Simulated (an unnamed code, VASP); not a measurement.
**MgF2: VASP beside the unnamed code**

File INCAR:

```
SYSTEM = MgF2
PREC = Accurate
ENCUT = 520
EDIFF = 1E-7
ISMEAR = 0
SIGMA = 0.05
LREAL = .FALSE.
LASPH = .TRUE.
NELM = 120
ALGO = Normal
ISIF = 2
LWAVE = .FALSE.
LCHARG = .FALSE.
GGA = PS
IBRION = 2
NSW = 60
EDIFFG = -0.001
GGA_COMPAT = .FALSE.
NELMIN = 4
```

Contents of KPOINTS:

```
Automatic mesh
0
G
  6 6 10
  0 0 0
```

File POSCAR:

```
MgF2
1.0
    4.6390851824      0.0000000000      0.0000000000
    0.0000000000      4.6390851824      0.0000000000
    0.0000000000      0.0000000000      3.0622033590
Mg F
2 4
Direct
    0.0000000000      0.0000000000      0.0000000000
    0.5000000000      0.5000000000      0.5000000000
    0.3033927073      0.3033927073      0.0000000000
    0.1966072927      0.8033927073      0.5000000000
    0.6966072927      0.6966072927      0.0000000000
    0.8033927073      0.1966072927      0.5000000000
```

Input for the unnamed code:

```yaml
crystal:
  lattice:
    - [4.6390851824, 0.0, 0.0]
    - [0.0, 4.6390851824, 0.0]
    - [0.0, 0.0, 3.062203359]
  atoms:
    - { symbol: Mg, position: [0.0, 0.0, 0.0] }
    - { symbol: Mg, position: [0.5, 0.5, 0.5] }
    - { symbol: F, position: [0.3033927073, 0.3033927073, 0.0] }
    - { symbol: F, position: [0.1966072927, 0.8033927073, 0.5] }
    - { symbol: F, position: [0.6966072927, 0.6966072927, 0.0] }
    - { symbol: F, position: [0.8033927073, 0.1966072927, 0.5] }
basis:
  ecutwfc: 420
  ecutrho_ratio: 4
kpoints:
  mp_grid: { grid: [6, 6, 10] }
hamiltonian:
  xc: pbesol
scf:
  occupations: { method: gaussian, width: 0.05 }
output:
  forces: true
  stress: true
  eigenvalues: true
relax:
  f_tol: 0.001
  max_steps: 40
```

Alike in both runs: task relaxation of the atoms; functional PBEsol; k mesh 6 × 6 × 10; occupations gaussian, width 0.05 eV; no spin polarisation.

```csv
,VASP,unnamed code
version,VASP 6.6.1,unnamed code
potentials or method,"VASP PAW PBE potentials, release 64 (Mg, F)","scalar-relativistic, plane waves, PAW"
plane-wave cutoff (eV),520,420
valence electrons in the cell,32,48
```

The unnamed code gave:

* gap on the k mesh at the Fermi level, each at its own relaxed structure (eV): 6.89

Which values does VASP return?

gap on the k mesh at the Fermi level, each at its own relaxed structure (eV): 6.86.

VASP's potentials were made for PBE, not for PBEsol. VASP's potentials hold 32 valence electrons a cell and the unnamed code's 48, so a difference there can come from the potentials and not from the codes. The unnamed code's warnings: stress scf threshold loose.

Noted on VASP's run: the relaxation stopped at its first step, so nothing moved.

How long it took:

- unnamed code: 15 s of wall time on 4 threads of an Intel Xeon at 2.5 GHz (Skylake/Cascade Lake), started by `dft run input.yaml --threads 4 --pin off --max-ram 7168MiB --backend cpu --events-out ev --progress --plain --runs-dir out`.

Each run was timed once on a shared host, so it is rough. The unnamed code's time covers its whole relaxation, of 2 steps. The unnamed code was a development build.
